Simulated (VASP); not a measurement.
**TaC: single point with PBE**

The system is TaC.

```
Ta C
1.0
     0.00000    2.22300    2.22300
     2.22300    0.00000    2.22300
     2.22300    2.22300    0.00000
Ta C
1 1
Direct
  0.00000 0.00000 0.00000
  0.50000 0.50000 0.50000
```

```
Program                 : VASP 6.6.1
Task                    : single point
Functional              : PBE
Potentials or basis     : VASP PAW PBE potentials, release 64 (Ta_pv, C)
Cutoff                  : 520 eV
k mesh                  : 9 × 9 × 9
Occupations             : fermi-dirac, width 0.1 eV
Spin                    : no spin polarisation
Dipole correction       : no
k mesh for the DOS      : 14 × 14 × 14
Occupations for the DOS : tetrahedron
Further INCAR settings  : ALGO = Normal; EDIFF = 1e-06; NBANDS = 14
```

```yaml
Valence_electrons_inside_the_program's_atomic_spheres: Ta 8.98; C 2.45
```

Levels at points of the mesh, in eV from the Fermi level:
| k point | band 5 | band 6 | band 7 | band 8 | band 9 | band 10 | band 11 | band 12 |
| --- | --- | --- | --- | --- | --- | --- | --- | --- |
| (0.00, 0.00, 0.00) | -1.38 | -1.38 | -1.38 | -0.51 | -0.51 | -0.51 | 0.62 | 0.62 |
| (0.50, 0.00, 0.00) | -8.81 | -5.55 | -5.55 | 2.71 | 2.71 | 3.70 | 5.39 | 10.00 |
| (0.50, 0.50, 0.00) | -4.66 | -4.62 | -1.80 | -1.80 | 2.60 | 4.10 | 4.10 | 6.92 |

Run time: 30 s on 1 thread of Intel(R) Xeon(R) Platinum 8259CL CPU @ 2.50GHz (Skylake/Cascade Lake), with other jobs on the host, peak memory 0.15 GiB.

Caveat: spin-orbit coupling is left out, which moves the levels of the heavy elements; an odd number of electrons without spin polarisation forces a metal; a magnetic or distorted state may lie lower.
